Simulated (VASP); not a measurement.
# Co (Pm-3m) in VASP: further runs

The runs below take Co through single point, relaxation of cell and atoms, with RPBE.

Everything below comes from runs of VASP 6.6.1. Logs are shortened: lines on timing, memory, paths and dates and some standing lists are left out, and cuts for length are marked.

## 1. The cell of the first run

The structure is cubic, space group Pm-3m (No. 221). The conventional cell has a = 2.336 Å, b = 2.336 Å, c = 2.336 Å, α = 90.00°, β = 90.00°, γ = 90.00°. Co (site symmetry m-3m) has 6 Co at 2.34 Å within 3.1 Å.

## 2. Single point, RPBE (volume scaled by 1.04)

Contents of INCAR:

```
PREC = Accurate ; ENCUT = 600
EDIFF = 1E-6 ; ISMEAR = -1
SIGMA = 0.1 ; LREAL = F
LASPH = T ; NELM = 120
ALGO = Normal ; ISIF = 2
LWAVE = F ; LCHARG = F
GGA = RP ; NBANDS = 10
GGA_COMPAT = F
```

Contents of KPOINTS:

```
Automatic mesh
0
Gamma
  15 15 15
```

Contents of POSCAR:

```
Co
1.0
    2.3361150242      0.0000000000      0.0000000000
    0.0000000000      2.3361150242      0.0000000000
    0.0000000000      0.0000000000      2.3361150242
Co
1
Direct
    0.0000000000      0.0000000000      0.0000000000
```

Potentials or basis: VASP PAW PBE potentials, release 64 (Co).

The run is started by

```console
> cat potpaw_PBE.64/Co/POTCAR > POTCAR
> mpirun -np 1 vasp_std > vasp.out
```

OUTCAR:

```text
PREC = Accurate
   ENCUT = 600
   EDIFF = 1E-6
   ISMEAR = -1
   LREAL = F
   LASPH = T
   NELM = 120
   ISIF = 2
   GGA = RP

 ion  position               nearest neighbor table
   1  0.000  0.000  0.000-

  LATTYP: Found a simple cubic cell.
 ALAT       =     2.3361150242

  Lattice vectors:

 A1 = (   2.3361150242,   0.0000000000,   0.0000000000)
 A2 = (   0.0000000000,   2.3361150242,   0.0000000000)
 A3 = (   0.0000000000,   0.0000000000,   2.3361150242)

Analysis of symmetry for initial positions (statically):
=====================================================================
 Subroutine PRICEL returns:
 Original cell was already a primitive cell.

 Routine SETGRP: Setting up the symmetry group for a
 simple cubic supercell.

 Subroutine GETGRP returns: Found 48 space group operations
 (whereof 48 operations were pure point group operations)
 out of a pool of 48 trial point group operations.

The static configuration has the point symmetry O_h .

Analysis of symmetry for dynamics (positions and initial velocities):
=====================================================================
 Subroutine PRICEL returns:
 Original cell was already a primitive cell.

 Routine SETGRP: Setting up the symmetry group for a
 simple cubic supercell.

 Subroutine GETGRP returns: Found 48 space group operations
 (whereof 48 operations were pure point group operations)
 out of a pool of 48 trial point group operations.

The dynamic configuration has the point symmetry O_h .

 Subroutine INISYM returns: Found 48 space group operations
 (whereof 48 operations are pure point group operations),
 and found     1 'primitive' translations

----------------------------------------------------------------------------------------

                                     Primitive cell

  volume of cell :      12.7492

  direct lattice vectors                    reciprocal lattice vectors
     2.336115024  0.000000000  0.000000000     0.428061114  0.000000000  0.000000000
     0.000000000  2.336115024  0.000000000     0.000000000  0.428061114  0.000000000
     0.000000000  0.000000000  2.336115024     0.000000000  0.000000000  0.428061114

  length of vectors
     2.336115024  2.336115024  2.336115024     0.428061114  0.428061114  0.428061114

  position of ions in fractional coordinates (direct lattice)
     0.000000000  0.000000000  0.000000000

  ion indices of the primitive-cell ions
   primitive index   ion index
                 1           1

----------------------------------------------------------------------------------------

 KPOINTS: Automatic mesh

Automatic generation of k-mesh.
 Grid dimensions read from file:
 generate k-points for:   15   15   15

 Generating k-lattice:

  Cartesian coordinates                     Fractional coordinates (reciprocal lattice)
     0.028537408  0.000000000  0.000000000     0.066666667  0.000000000  0.000000000
     0.000000000  0.028537408  0.000000000     0.000000000  0.066666667  0.000000000
     0.000000000  0.000000000  0.028537408     0.000000000  0.000000000  0.066666667

  Length of vectors
     0.028537408  0.028537408  0.028537408

  Shift w.r.t. Gamma in fractional coordinates (k-lattice)
     0.000000000  0.000000000  0.000000000

 Subroutine IBZKPT returns following result:
 ===========================================

 Found    120 irreducible k-points:

 Following reciprocal coordinates:
            Coordinates               Weight
  0.000000  0.000000  0.000000      1.000000
  0.066667  0.000000  0.000000      6.000000
  0.133333  0.000000  0.000000      6.000000
  0.200000  0.000000  0.000000      6.000000
  0.266667  0.000000  0.000000      6.000000
  0.333333  0.000000  0.000000      6.000000
[... 16 lines left out ...]
  0.266667  0.200000  0.000000     24.000000
  0.333333  0.200000  0.000000     24.000000
 [... further k-points ...]
   k-points           NKPTS =    120   k-points in BZ     NKDIM =    120   number of bands    NBANDS=     10
   number of dos      NEDOS =    301   number of ions     NIONS =      1
   total plane-waves  NPLWV =   8000
   dimension x,y,z NGX =    20 NGY =   20 NGZ =   20
   dimension x,y,z NGXF=    40 NGYF=   40 NGZF=   40
   ions per type =               1
   NGX,Y,Z   is equivalent  to a cutoff of  14.23, 14.23, 14.23 a.u.
   NGXF,Y,Z  is equivalent  to a cutoff of  28.47, 28.47, 28.47 a.u.
 SYSTEM =  unknown system
   PREC   = accura    normal or accurate (medium, high low for compatibility)
   ISTART =      0    job   : 0-new  1-cont  2-samecut
   ICHARG =      2    charge: 1-file 2-atom 10-const
   ISPIN  =      1    spin polarized calculation?
   LNONCOLLINEAR =      F non collinear calculations
   LSORBIT =      F    spin-orbit coupling
   LASPH  =      T    aspherical Exc in radial PAW
   ENCUT  =  600.0 eV  44.10 Ry    6.64 a.u.   4.67  4.67  4.67*2*pi/ulx,y,z
   NELM   =    120;   NELMIN=  2; NELMDL= -5     # of ELM steps
   EDIFF  = 0.1E-05   stopping-criterion for ELM
   LREAL  =      F    real-space projection
   EDIFFG = 0.1E-04   stopping-criterion for IOM
   NSW    =      0    number of steps for IOM
   IBRION =     -1    ionic relax: 0-MD 1-quasi-New 2-CG
   NFREE  =      0    steps in history (QN), initial steepest desc. (CG)
   ISIF   =      2    stress and relaxation
   ISYM   =      2    0-nonsym 1-usesym 2-fastsym
   POTIM  = 0.5000    time-step for ionic-motion
   TEBEG  =    0.0;   TEEND  =   0.0 temperature during run
   PSTRESS=    0.0 pullay stress
   NELECT =       9.0000    total number of electrons
   NUPDOWN=      -1.0000    fix difference up-down
   EMIN   =  10.00;   EMAX   =-10.00  energy-range for DOS
   EFERMI =   0.00;   METHOD = LEGACY
   ISMEAR =    -1;   SIGMA  =   0.10  broadening in eV -4-tet -1-fermi 0-gaus
   EFERMI_NEDOS =   21; number of points for ismear=-14 and -15
   IALGO  =     38    algorithm
   IMIX   =      4    mixing-type and parameters
     AMIX     =   0.40;   BMIX     =  1.00
     AMIX_MAG =   1.60;   BMIX_MAG =  1.00
  volume/ion in A,a.u.               =      12.75        86.04
  Fermi-wavevector in a.u.,A,eV,Ry     =   1.457677  2.754611 28.909981  2.124824
  Thomas-Fermi vector in A             =   2.574451
   LORBIT       =      0    0 simple, 1 ext, 2 COOP (PROOUT), +10 PAW based schemes
   GGA     = RP    functional components
   LHFCALC =     F    Hartree Fock is set to
   AEXX    =    0.0000 exact exchange contribution
   IVDW    =     0    specifies the selected vdW correction
   LEPSILON=     F    determine dielectric tensor
   LRPA    =     F    only Hartree local field effects (RPA)
 non-spin polarized calculation
  energy-cutoff  :      600.00
  volume of cell :       12.75
 maximum number of plane-waves:       449
 NGX is ok and might be reduce to    20
   NGX =  9   NGY =  9   NGZ =  9

 number of electron       8.9999998 magnetization

 Free energy of the ion-electron system (eV)
  ---------------------------------------------------
  ext. energy  EPLUGINS =         0.00000000
  ---------------------------------------------------
  free energy    TOTEN  =        -5.50690990 eV

  energy without entropy =       -5.40239022  energy(sigma->0) =       -5.45465006

 E-fermi :   8.1750     XC(G=0): -12.2737

 val. band max:        8.1738960700   @ k =   0.2000   0.2000   0.0000
 cond. band min:       8.1786544773   @ k =   0.1333   0.1333   0.0667
 fundamental gap:      0.0047584073
 Fermi energy:         8.1749576315

 k-point     1 :       0.0000    0.0000    0.0000
  band No.  band energies     occupation
      1       0.3998      2.00000
      2       4.9287      2.00000
      3       4.9287      2.00000
      4       8.6031      0.02728
      5       8.6031      0.02728
      6       8.6031      0.02728
      7      27.6718      0.00000
      8      27.6718      0.00000
      9      27.6718      0.00000
     10      31.4688      0.00000

 k-point     2 :       0.0667    0.0000    0.0000
  band No.  band energies     occupation
      1       0.5318      2.00000
      2       4.9490      2.00000
      3       4.9936      2.00000
      4       8.5468      0.04741
      5       8.5468      0.04741
      6       8.6075      0.02611
      7      26.0042      0.00000
      8      27.8547      0.00000
      9      27.8547      0.00000
     10      31.4804      0.00000

 k-point     3 :       0.1333    0.0000    0.0000
  band No.  band energies     occupation
      1       0.9200      2.00000
      2       5.0068      2.00000
      3       5.1818      2.00000
      4       8.3907      0.20735
      5       8.3907      0.20735
      6       8.6202      0.02304
      7      23.2869      0.00000
      8      28.3912      0.00000
      9      28.3912      0.00000
     10      31.5153      0.00000

 k-point     4 :       0.2000    0.0000    0.0000
  band No.  band energies     occupation
      1       1.5383      2.00000
      2       5.0929      2.00000
      3       5.4756      2.00000
      4       8.1680      1.03455
      5       8.1680      1.03455
      6       8.6388      0.01916
      7      20.5725      0.00000
      8      29.2491      0.00000
      9      29.2491      0.00000
     10      31.5727      0.00000

 k-point     5 :       0.2667    0.0000    0.0000
  band No.  band energies     occupation
      1       2.3370      2.00000
      2       5.1934      2.00000
      3       5.8494      2.00000
      4       7.9223      1.85202
      5       7.9223      1.85202
      6       8.6603      0.01548
      7      18.0416      0.00000
      8      30.3854      0.00000
      9      30.3854      0.00000
     10      31.6497      0.00000

 k-point     6 :       0.3333    0.0000    0.0000
  band No.  band energies     occupation
      1       3.2238      2.00000
      2       5.2912      2.00000
      3       6.2786      2.00000
      4       7.6961      1.98349
      5       7.6961      1.98349
      6       8.6810      0.01261
      7      15.7862      0.00000
      8      31.7384      0.00000
      9      31.7536      0.00000
     10      31.7536      0.00000

 k-point     7 :       0.4000    0.0000    0.0000
  band No.  band energies     occupation
      1       4.0307      2.00000
      2       5.3688      2.00000
      3       6.7415      2.00000
      4       7.5250      1.99700
      5       7.5250      1.99700
      6       8.6971      0.01074
      7      13.9391      0.00000
      8      31.8218      0.00000
      9      33.2961      0.00000
     10      33.2961      0.00000

 k-point     8 :       0.4667    0.0000    0.0000
  band No.  band energies     occupation
      1       4.5197      2.00000
      2       5.4117      2.00000
      3       7.1288      1.99994
      4       7.4332      1.99880
      5       7.4332      1.99880
      6       8.7060      0.00983
      7      12.7915      0.00000
      8      31.8745      0.00000
      9      34.5179      0.00000
     10      34.8323      0.00000

 k-point     9 :       0.0667    0.0667    0.0000
  band No.  band energies     occupation
      1       0.6632      2.00000
      2       4.9913      2.00000
      3       5.0370      2.00000
      4       8.4896      0.08243
      5       8.5417      0.04981
      6       8.5615      0.04105
      7      25.9543      0.00000
      8      26.3758      0.00000
      9      28.0367      0.00000
     10      32.0431      0.00000
[... 118 lines left out ...]
 k-point    19 :       0.3333    0.1333    0.0000
  band No.  band energies     occupation
      1       3.6267      2.00000
      2       5.4896      2.00000
      3       6.2293      2.00000
      4       7.7298      1.97694
      5       7.8101      1.94927
      6       8.4918      0.08073
      7      16.1734      0.00000
      8      26.4674      0.00000
      9      32.4174      0.00000
     10      33.1267      0.00000

 k-point    20 :       0.4000    0.1333    0.0000
  band No.  band energies     occupation
      1       4.3963      2.00000
      2       5.5862      2.00000
      3       6.2134      2.00000
      4       7.5624      1.99564
      5       8.2376      0.69681
      6       8.5113      0.06690
      7      14.2155      0.00000
      8      27.6191      0.00000
      9      32.5971      0.00000
     10      33.7306      0.00000

 k-point    21 :       0.4667    0.1333    0.0000
  band No.  band energies     occupation
      1       4.9055      2.00000
      2       5.6851      2.00000
      3       6.0232      2.00000
      4       7.4726      1.99822
      5       8.5221      0.06028
      6       8.8167      0.00326
      7      12.8927      0.00000
      8      28.7225      0.00000
      9      31.3013      0.00000
     10      33.7180      0.00000

 k-point    22 :       0.2000    0.2000    0.0000
  band No.  band energies     occupation
      1       2.5907      2.00000
      2       5.4113      2.00000
      3       5.8943      2.00000
      4       7.7690      1.96606
      5       8.1739      1.00531
      6       8.2734      0.54399
      7      20.8978      0.00000
      8      22.6105      0.00000
      9      30.7703      0.00000
     10      33.0517      0.00000

 k-point    23 :       0.2667    0.2000    0.0000
  band No.  band energies     occupation
      1       3.2881      2.00000
      2       5.5184      2.00000
      3       6.2252      2.00000
      4       7.6798      1.98596
      5       7.9785      1.75408
      6       8.2662      0.57305
      7      18.8660      0.00000
      8      22.9171      0.00000
      9      31.8706      0.00000
     10      33.3133      0.00000

 k-point    24 :       0.3333    0.2000    0.0000
  band No.  band energies     occupation
      1       4.0170      2.00000
      2       5.5893      2.00000
      3       6.4029      2.00000
      4       7.7663      1.96695
      5       7.9684      1.77506
      6       8.2923      0.47232
      7      16.5859      0.00000
      8      23.8829      0.00000
      9      32.2649      0.00000
     10      33.2041      0.00000

 [... further k-points ...]
[... 5 lines left out ...]
  --------------------------------------------------------------------------------------
  -------------------------------------------------------------------------------------
  Total       -0.5037659     -0.5037659     -0.5037659     -0.0000000     -0.0000000      0.0000000
  in kB      -63.3077206    -63.3077206    -63.3077206     -0.0000000     -0.0000000      0.0000000
  external PRESSURE =     -63.3077206 kB  Pullay stress =       0.0000000 kB

 VOLUME and BASIS-vectors are now :
 -----------------------------------------------------------------------------
  energy-cutoff  :      600.00
  volume of cell :       12.75
      direct lattice vectors                 reciprocal lattice vectors
     2.336115024  0.000000000  0.000000000     0.428061114  0.000000000  0.000000000
     0.000000000  2.336115024  0.000000000     0.000000000  0.428061114  0.000000000
     0.000000000  0.000000000  2.336115024     0.000000000  0.000000000  0.428061114

 POSITION                                       TOTAL-FORCE (eV/Angst)
 -----------------------------------------------------------------------------------
      0.00000      0.00000      0.00000         0.000000      0.000000      0.000000
 -----------------------------------------------------------------------------------
    total drift:                                0.000000      0.000000      0.000000

  FREE ENERGIE OF THE ION-ELECTRON SYSTEM (eV)
  ---------------------------------------------------
  free  energy   TOTEN  =        -5.5069099006 eV

  energy  without entropy=       -5.4023902159  energy(sigma->0) =       -5.45465006
```

It took 11 s on 1 thread of Intel Xeon 6975P-C, shared host; peak memory 0.14 GiB.

Results:

```
Free energy : -5.5069 eV
Pressure    : -6.3 GPa
```

Caveat: the PAW data sets were made with another functional, which shifts forces and pressure a little; the run has no spin polarisation.

(Continued in part 2 of 2.)
